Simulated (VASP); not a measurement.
# Ta in VASP: further runs, part 2 of 3

VASP 6.6.1. Earlier steps stand in the parts before.

**4. Electric field gradients, PBE**

The input, INCAR:

```
SYSTEM = Ta
PREC     = Accurate       ! precision mode
ENCUT    = 520            ! plane-wave cutoff, eV
EDIFF    = 1E-8           ! SCF threshold, eV
ISMEAR   = -1             ! smearing method
SIGMA    = 0.08           ! smearing width, eV
LREAL    = .False.        ! projectors in reciprocal space
LASPH    = .True.         ! aspherical terms in the spheres
NELM     = 60             ! most SCF steps
ALGO     = Normal         ! electronic algorithm
ISIF     = 2              ! what is computed and relaxed
LWAVE    = .False.        ! write WAVECAR
LCHARG   = .False.        ! write CHGCAR
GGA      = PE             ! functional
LEFG     = .True.       
NBANDS   = 12             ! bands
```

The input, KPOINTS:

```
Automatic mesh
0
Gamma
  16 16 16
  0 0 0
```

The input, POSCAR:

```
Ta
1.0
   -1.6604479152      1.6604479152      1.6604479152
    1.6604479152     -1.6604479152      1.6604479152
    1.6604479152      1.6604479152     -1.6604479152
Ta
1
Direct
    0.0000000000      0.0000000000      0.0000000000
```

Potentials or basis: VASP PAW PBE potentials, release 64 (Ta_pv).

Command:

```bash
$ cat potpaw_PBE.64/Ta_pv/POTCAR > POTCAR
$ mpirun -np 1 vasp_std > vasp.out
```

OUTCAR:

```text
SYSTEM = Ta
   PREC = Accurate
   ENCUT = 520
   EDIFF = 1E-8
   ISMEAR = -1
   LREAL = .False.
   LASPH = .True.
   NELM = 60
   ISIF = 2
   GGA = PE

 ion  position               nearest neighbor table
   1  0.000  0.000  0.000-

  LATTYP: Found a body centered cubic cell.
 ALAT       =     3.3208958304

  Lattice vectors:

 A1 = (  -1.6604479152,   1.6604479152,   1.6604479152)
 A2 = (   1.6604479152,  -1.6604479152,   1.6604479152)
 A3 = (   1.6604479152,   1.6604479152,  -1.6604479152)

Analysis of symmetry for initial positions (statically):
=====================================================================
 Subroutine PRICEL returns:
 Original cell was already a primitive cell.

 Routine SETGRP: Setting up the symmetry group for a
 body centered cubic supercell.

 Subroutine GETGRP returns: Found 48 space group operations
 (whereof 48 operations were pure point group operations)
 out of a pool of 48 trial point group operations.

The static configuration has the point symmetry O_h .

Analysis of symmetry for dynamics (positions and initial velocities):
=====================================================================
 Subroutine PRICEL returns:
 Original cell was already a primitive cell.

 Routine SETGRP: Setting up the symmetry group for a
 body centered cubic supercell.

 Subroutine GETGRP returns: Found 48 space group operations
 (whereof 48 operations were pure point group operations)
 out of a pool of 48 trial point group operations.

The dynamic configuration has the point symmetry O_h .

 Subroutine INISYM returns: Found 48 space group operations
[... 162 lines left out ...]
     11      20.2863      0.00000
     12      20.2863      0.00000
[... 331 lines left out ...]
 k-point    24 :       0.2500    0.1875   -0.0000
  band No.  band energies     occupation
      1     -28.6624      2.00000
      2     -28.1502      2.00000
      3     -27.8839      2.00000
      4       1.6832      2.00000
      5       4.1308      2.00000
      6       4.7576      1.99877
      7       8.6565      0.00000
      8      10.1155      0.00000
      9      11.9623      0.00000
     10      17.9537      0.00000
     11      19.9929      0.00000
     12      20.7236      0.00000

 [... further k-points ...]

------------------------ aborting loop because EDIFF is reached ----------------------------------------

  FORCE on cell =-STRESS in cart. coord.  units (eV):
  Direction    XX          YY          ZZ          XY          YZ          ZX
  --------------------------------------------------------------------------------------
  -------------------------------------------------------------------------------------
  Total        0.0137659      0.0137659      0.0137659     -0.0000000      0.0000000      0.0000000
  in kB        1.2044264      1.2044264      1.2044264     -0.0000000      0.0000000      0.0000000
  external PRESSURE =       1.2044264 kB  Pullay stress =       0.0000000 kB

 VOLUME and BASIS-vectors are now :
 -----------------------------------------------------------------------------
  energy-cutoff  :      520.00
  volume of cell :       18.31
      direct lattice vectors                 reciprocal lattice vectors
    -1.660447915  1.660447915  1.660447915     0.000000000  0.301123568  0.301123568
     1.660447915 -1.660447915  1.660447915     0.301123568  0.000000000  0.301123568
     1.660447915  1.660447915 -1.660447915     0.301123568  0.301123568  0.000000000

 POSITION                                       TOTAL-FORCE (eV/Angst)
 -----------------------------------------------------------------------------------
      0.00000      0.00000      0.00000         0.000000     -0.000000      0.000000
 -----------------------------------------------------------------------------------
    total drift:                                0.000000      0.000000     -0.000000

  FREE ENERGIE OF THE ION-ELECTRON SYSTEM (eV)
  ---------------------------------------------------
  free  energy   TOTEN  =       -11.8252410107 eV

  energy  without entropy=      -11.7946202138  energy(sigma->0) =      -11.80993061

 Electric field gradients (V/A^2)
---------------------------------------------------------------------
 ion       V_xx      V_yy      V_zz      V_xy      V_xz      V_yz
---------------------------------------------------------------------
   1       0.000    -0.000     0.000     0.000     0.000     0.000
---------------------------------------------------------------------

 Electric field gradients after diagonalization (V/A^2)
 (convention: |V_zz| > |V_xx| > |V_yy|)
----------------------------------------------------------------------
 ion       V_xx      V_yy      V_zz     asymmetry (V_yy - V_xx)/ V_zz
----------------------------------------------------------------------
   1      -0.000    -0.000     0.000       0.000
----------------------------------------------------------------------

           NMR quadrupolar parameters

 Cq : quadrupolar parameter    Cq=e*Q*V_zz/h
 eta: asymmetry parameters     (V_yy - V_xx)/ V_zz
 Q  : nuclear electric quadrupole moment in mb (millibarn)
----------------------------------------------------------------------
 ion       Cq(MHz)       eta       Q (mb)
----------------------------------------------------------------------
   1       0.000       0.000       1.000
----------------------------------------------------------------------
```

OSZICAR:

```text
N       E                     dE             d eps       ncg     rms          rms(c)
DAV:   1     0.602494494726E+02    0.60249E+02   -0.60644E+03  3488   0.871E+02
DAV:   2    -0.112778055412E+02   -0.71527E+02   -0.69680E+02  3896   0.243E+02
DAV:   3    -0.122982162788E+02   -0.10204E+01   -0.10083E+01  4136   0.275E+01
DAV:   4    -0.123009992982E+02   -0.27830E-02   -0.27827E-02  3860   0.159E+00
DAV:   5    -0.123010085589E+02   -0.92607E-05   -0.92605E-05  4252   0.882E-02    0.131E+01
DAV:   6    -0.119353632492E+02    0.36565E+00   -0.29550E-01  4084   0.587E+00    0.632E+00
DAV:   7    -0.118261500662E+02    0.10921E+00   -0.26725E-01  3952   0.517E+00    0.375E-01
DAV:   8    -0.118252733202E+02    0.87675E-03   -0.78232E-03  3920   0.741E-01    0.170E-01
DAV:   9    -0.118252483433E+02    0.24977E-04   -0.15510E-04  4052   0.131E-01    0.272E-02
DAV:  10    -0.118252408257E+02    0.75176E-05   -0.44865E-06  3888   0.225E-02    0.269E-03
DAV:  11    -0.118252411352E+02   -0.30952E-06   -0.23135E-07  3972   0.541E-03    0.460E-04
DAV:  12    -0.118252409952E+02    0.13998E-06   -0.35309E-09  2700   0.705E-04    0.829E-05
DAV:  13    -0.118252410160E+02   -0.20797E-07   -0.24252E-10  2044   0.185E-04    0.177E-05
DAV:  14    -0.118252410107E+02    0.53642E-08   -0.10141E-10  1880   0.113E-04
   1 F= -.11825241E+02 E0= -.11809931E+02  d E =-.306208E-01
```

It took 33 s on 1 thread of Intel Xeon 8259CL, shared host; peak memory 0.17 GiB.

What came out:

- Free energy: -11.8252 eV
- Pressure: 0.1 GPa
- Band gap on the k mesh: zero (an odd number of electrons rules out a gap without spin polarisation)
- Largest electric field gradient by atom: zero within the noise of the run

Levels at points of the mesh, in eV from the Fermi level:
| k point | band 1 | band 2 | band 3 | band 4 | band 5 | band 6 | band 7 | band 8 | band 9 | band 10 |
| --- | --- | --- | --- | --- | --- | --- | --- | --- | --- | --- |
| (0.00, 0.00, 0.00) | -33.14 | -33.14 | -33.14 | -7.85 | 0.74 | 0.74 | 0.74 | 3.95 | 3.95 | 14.64 |
| (0.50, 0.00, 0.00) | -34.25 | -33.50 | -33.14 | -4.30 | -1.49 | 1.52 | 3.82 | 4.83 | 7.64 | 11.47 |
| (0.50, 0.50, 0.50) | -33.91 | -33.91 | -33.91 | -3.70 | -3.70 | 6.70 | 6.70 | 6.70 | 8.51 | 8.51 |

Caveat: spin-orbit coupling is left out, which moves the levels of the heavy elements.

**5. Electric field gradients, PBE**

The input, INCAR:

```
SYSTEM = Ta
  PREC = Accurate
  ENCUT = 520
  EDIFF = 1E-8
  ISMEAR = 0
  SIGMA = 0.1
  LREAL = .FALSE.
  LASPH = .TRUE.
  NELM = 60
  ALGO = Normal
  ISIF = 2
  LWAVE = .FALSE.
  LCHARG = .FALSE.
  GGA = PE
  LEFG = .TRUE.
  NBANDS = 12
```

The input, KPOINTS:

```
regular mesh
0
G
  16 16 16
  0 0 0
```

POSCAR is that of step 4.

Potentials or basis: VASP PAW PBE potentials, release 64 (Ta_pv).

Command:

```bash
$ cat potpaw_PBE.64/Ta_pv/POTCAR > POTCAR
$ mpirun -np 1 vasp_std > vasp.out
```

OUTCAR:

```text
SYSTEM = Ta
   PREC = Accurate
   ENCUT = 520
   EDIFF = 1E-8
   ISMEAR = 0
   LREAL = .FALSE.
   LASPH = .TRUE.
   NELM = 60
   ISIF = 2
   GGA = PE

 ion  position               nearest neighbor table
   1  0.000  0.000  0.000-

  LATTYP: Found a body centered cubic cell.
 ALAT       =     3.3208958304

  Lattice vectors:

 A1 = (  -1.6604479152,   1.6604479152,   1.6604479152)
 A2 = (   1.6604479152,  -1.6604479152,   1.6604479152)
 A3 = (   1.6604479152,   1.6604479152,  -1.6604479152)

Analysis of symmetry for initial positions (statically):
=====================================================================
 Subroutine PRICEL returns:
 Original cell was already a primitive cell.

 Routine SETGRP: Setting up the symmetry group for a
 body centered cubic supercell.

 Subroutine GETGRP returns: Found 48 space group operations
 (whereof 48 operations were pure point group operations)
 out of a pool of 48 trial point group operations.

The static configuration has the point symmetry O_h .

Analysis of symmetry for dynamics (positions and initial velocities):
=====================================================================
 Subroutine PRICEL returns:
 Original cell was already a primitive cell.

 Routine SETGRP: Setting up the symmetry group for a
 body centered cubic supercell.

 Subroutine GETGRP returns: Found 48 space group operations
 (whereof 48 operations were pure point group operations)
 out of a pool of 48 trial point group operations.

The dynamic configuration has the point symmetry O_h .

 Subroutine INISYM returns: Found 48 space group operations
 (whereof 48 operations are pure point group operations),
 and found     1 'primitive' translations

----------------------------------------------------------------------------------------

                                     Primitive cell

  volume of cell :      18.3120

  direct lattice vectors                    reciprocal lattice vectors
    -1.660447915  1.660447915  1.660447915     0.000000000  0.301123568  0.301123568
     1.660447915 -1.660447915  1.660447915     0.301123568  0.000000000  0.301123568
     1.660447915  1.660447915 -1.660447915     0.301123568  0.301123568  0.000000000

  length of vectors
     2.875980152  2.875980152  2.875980152     0.425853033  0.425853033  0.425853033

  position of ions in fractional coordinates (direct lattice)
     0.000000000  0.000000000  0.000000000

  ion indices of the primitive-cell ions
   primitive index   ion index
                 1           1

----------------------------------------------------------------------------------------

 KPOINTS: regular mesh

Automatic generation of k-mesh.
 Grid dimensions read from file:
 generate k-points for:   16   16   16

 Generating k-lattice:
[... 72 lines left out ...]
   PSTRESS=    0.0 pullay stress
   NELECT =      11.0000    total number of electrons
   NUPDOWN=      -1.0000    fix difference up-down
   EMIN   =  10.00;   EMAX   =-10.00  energy-range for DOS
   EFERMI =   0.00;   METHOD = LEGACY
   ISMEAR =     0;   SIGMA  =   0.10  broadening in eV -4-tet -1-fermi 0-gaus
   EFERMI_NEDOS =   21; number of points for ismear=-14 and -15
   IALGO  =     38    algorithm
   IMIX   =      4    mixing-type and parameters
     AMIX     =   0.40;   BMIX     =  1.00
     AMIX_MAG =   1.60;   BMIX_MAG =  1.00
  volume/ion in A,a.u.               =      18.31       123.58
  Fermi-wavevector in a.u.,A,eV,Ry     =   1.381318  2.610313 25.960468  1.908041
  Thomas-Fermi vector in A             =   2.506114
   LORBIT       =      0    0 simple, 1 ext, 2 COOP (PROOUT), +10 PAW based schemes
   GGA     = PE    functional components
   LHFCALC =     F    Hartree Fock is set to
   AEXX    =    0.0000 exact exchange contribution
   IVDW    =     0    specifies the selected vdW correction
   LEPSILON=     F    determine dielectric tensor
   LRPA    =     F    only Hartree local field effects (RPA)
 non-spin polarized calculation
 Gauss-broadening in eV      SIGMA  =   0.10
  energy-cutoff  :      520.00
  volume of cell :       18.31
 maximum number of plane-waves:       531
 NGX is ok and might be reduce to    24
   NGX = 11   NGY = 11   NGZ = 11

 number of electron      11.0000000 magnetization

 Free energy of the ion-electron system (eV)
  ---------------------------------------------------
  ext. energy  EPLUGINS =         0.00000000
  ---------------------------------------------------
  free energy    TOTEN  =       -11.81310270 eV

  energy without entropy =      -11.80494544  energy(sigma->0) =      -11.80902407

 E-fermi :   5.3360     XC(G=0): -12.5348

 val. band max:        5.3121682521   @ k =   0.3125   0.0625   0.0625
 cond. band min:       5.3378578630   @ k =  -0.1875   0.2500   0.1250
 fundamental gap:      0.0256896109
 Fermi energy:         5.3360078177

 k-point     1 :       0.0000    0.0000    0.0000
  band No.  band energies     occupation
      1     -27.7913      2.00000
      2     -27.7913      2.00000
      3     -27.7913      2.00000
      4      -2.4993      2.00000
      5       6.0836      0.00000
      6       6.0836      0.00000
      7       6.0836      0.00000
      8       9.2988      0.00000
      9       9.2988      0.00000
     10      19.9833      0.00000
     11      20.2866      0.00000
     12      20.2866      0.00000
[... 331 lines left out ...]
 k-point    24 :       0.2500    0.1875   -0.0000
  band No.  band energies     occupation
      1     -28.6654      2.00000
      2     -28.1533      2.00000
      3     -27.8870      2.00000
      4       1.6828      2.00000
      5       4.1299      2.00000
      6       4.7567      2.00000
      7       8.6549      0.00000
      8      10.1138      0.00000
      9      11.9605      0.00000
     10      17.9529      0.00000
     11      19.9884      0.00000
     12      20.7230      0.00000

 [... further k-points ...]

------------------------ aborting loop because EDIFF is reached ----------------------------------------

  FORCE on cell =-STRESS in cart. coord.  units (eV):
  Direction    XX          YY          ZZ          XY          YZ          ZX
  --------------------------------------------------------------------------------------
  -------------------------------------------------------------------------------------
  Total        0.0079832      0.0079832      0.0079832      0.0000000      0.0000000      0.0000000
  in kB        0.6984804      0.6984804      0.6984804      0.0000000      0.0000000      0.0000000
  external PRESSURE =       0.6984804 kB  Pullay stress =       0.0000000 kB

 VOLUME and BASIS-vectors are now :
 -----------------------------------------------------------------------------
  energy-cutoff  :      520.00
  volume of cell :       18.31
      direct lattice vectors                 reciprocal lattice vectors
    -1.660447915  1.660447915  1.660447915     0.000000000  0.301123568  0.301123568
     1.660447915 -1.660447915  1.660447915     0.301123568  0.000000000  0.301123568
     1.660447915  1.660447915 -1.660447915     0.301123568  0.301123568  0.000000000

 POSITION                                       TOTAL-FORCE (eV/Angst)
 -----------------------------------------------------------------------------------
      0.00000      0.00000      0.00000        -0.000000     -0.000000      0.000000
 -----------------------------------------------------------------------------------
    total drift:                               -0.000000      0.000000     -0.000000

  FREE ENERGIE OF THE ION-ELECTRON SYSTEM (eV)
  ---------------------------------------------------
  free  energy   TOTEN  =       -11.8131027026 eV

  energy  without entropy=      -11.8049454441  energy(sigma->0) =      -11.80902407

 Electric field gradients (V/A^2)
---------------------------------------------------------------------
 ion       V_xx      V_yy      V_zz      V_xy      V_xz      V_yz
---------------------------------------------------------------------
   1      -0.000    -0.000    -0.000     0.000     0.000     0.000
---------------------------------------------------------------------

 Electric field gradients after diagonalization (V/A^2)
 (convention: |V_zz| > |V_xx| > |V_yy|)
----------------------------------------------------------------------
 ion       V_xx      V_yy      V_zz     asymmetry (V_yy - V_xx)/ V_zz
----------------------------------------------------------------------
   1      -0.000    -0.000     0.000       0.000
----------------------------------------------------------------------

           NMR quadrupolar parameters

 Cq : quadrupolar parameter    Cq=e*Q*V_zz/h
 eta: asymmetry parameters     (V_yy - V_xx)/ V_zz
 Q  : nuclear electric quadrupole moment in mb (millibarn)
----------------------------------------------------------------------
 ion       Cq(MHz)       eta       Q (mb)
----------------------------------------------------------------------
   1       0.000       0.000       1.000
----------------------------------------------------------------------
```

OSZICAR:

```text
N       E                     dE             d eps       ncg     rms          rms(c)
DAV:   1     0.602544235612E+02    0.60254E+02   -0.60644E+03  3488   0.871E+02
DAV:   2    -0.112690270865E+02   -0.71523E+02   -0.69671E+02  3896   0.243E+02
DAV:   3    -0.122887902014E+02   -0.10198E+01   -0.10087E+01  4136   0.275E+01
DAV:   4    -0.122915728868E+02   -0.27827E-02   -0.27825E-02  3860   0.159E+00
DAV:   5    -0.122915821349E+02   -0.92481E-05   -0.92486E-05  4252   0.882E-02    0.131E+01
DAV:   6    -0.119238601711E+02    0.36772E+00   -0.29624E-01  4084   0.588E+00    0.631E+00
DAV:   7    -0.118140199048E+02    0.10984E+00   -0.26944E-01  3952   0.519E+00    0.374E-01
DAV:   8    -0.118131328919E+02    0.88701E-03   -0.79170E-03  3884   0.745E-01    0.189E-01
DAV:   9    -0.118131102237E+02    0.22668E-04   -0.15124E-04  4056   0.129E-01    0.275E-02
DAV:  10    -0.118131024083E+02    0.78154E-05   -0.47096E-06  3860   0.226E-02    0.261E-03
DAV:  11    -0.118131028255E+02   -0.41713E-06   -0.24238E-07  4008   0.557E-03    0.454E-04
DAV:  12    -0.118131026872E+02    0.13825E-06   -0.34285E-09  2672   0.679E-04    0.116E-04
DAV:  13    -0.118131027080E+02   -0.20827E-07   -0.23434E-10  2076   0.181E-04    0.190E-05
DAV:  14    -0.118131027026E+02    0.53906E-08   -0.10085E-10  1844   0.108E-04
   1 F= -.11813103E+02 E0= -.11809024E+02  d E =-.815726E-02
```

stdout:

```text
POSCAR found type information on POSCAR Ta
 POSCAR found :  1 types and       1 ions
 scaLAPACK will be used
 LDA part: xc-table for (Slater+PW92), standard interpolation
 POSCAR, INCAR and KPOINTS ok, starting setup
 FFT: planning ... GRIDC
 FFT: planning ... GRID_SOFT
 FFT: planning ... GRID
 WAVECAR not read
 entering main loop
ion   1
```

It took 36 s on 1 thread of Intel Xeon 8259CL, shared host; peak memory 0.16 GiB.

What came out:

```
Free energy                             : -11.8131 eV
Pressure                                : 0.1 GPa
Band gap on the k mesh                  : zero (an odd number of electrons rules out a gap without spin polarisation)
Largest electric field gradient by atom : zero within the noise of the run
```

Levels at points of the mesh, in eV from the Fermi level:
| k point | band 2 | band 3 | band 4 | band 5 | band 6 | band 7 | band 8 | band 9 |
| --- | --- | --- | --- | --- | --- | --- | --- | --- |
| (0.00, 0.00, 0.00) | -33.13 | -33.13 | -7.84 | 0.75 | 0.75 | 0.75 | 3.96 | 3.96 |
| (0.50, 0.00, 0.00) | -33.49 | -33.13 | -4.29 | -1.48 | 1.53 | 3.83 | 4.84 | 7.65 |
| (0.50, 0.50, 0.50) | -33.90 | -33.90 | -3.69 | -3.69 | 6.71 | 6.71 | 6.71 | 8.52 |

Caveat: spin-orbit coupling is left out, which moves the levels of the heavy elements.

[end of part 2 of 3]
